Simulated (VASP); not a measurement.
Crystal: Ni.

```
Ni
1.0
     0.00000    1.79050    1.79050
     1.79050    0.00000    1.79050
     1.79050    1.79050    0.00000
Ni
1
Direct
  0.00000 0.00000 0.00000
```

Base run:

```yaml
Program: VASP 6.6.1
Functional: PBE
Potentials_or_basis: VASP PAW PBE potentials, release 64 (Ni)
Cutoff: 600 eV
k_mesh: 12 × 12 × 12
Occupations: fermi-dirac, width 0.05 eV
Spin: collinear spin, ferromagnetic start
Starting_moments: "[2.0] μB"
```

Its results: pressure -8.8 GPa; net moment 0.69 μB per cell; site moments Ni +0.71 μB.

Task: The run is repeated on the same cell with these changes: k mesh from 12 × 12 × 12 to 6 × 6 × 6. What comes out?

Result: Pressure -9.7 GPa; net moment 0.63 μB per cell; site moments Ni +0.65 μB.

Caveats: some runs use coarse meshes; the cell stands under tension (at least some runs).

Time and hardware: of two timed runs behind this (PBE single point), the shorter took 12 s of wall time and the longer 35 s, on one MPI rank of AMD EPYC 7R43 (Zen 3). The hosts were shared with other jobs, which can slow a run.
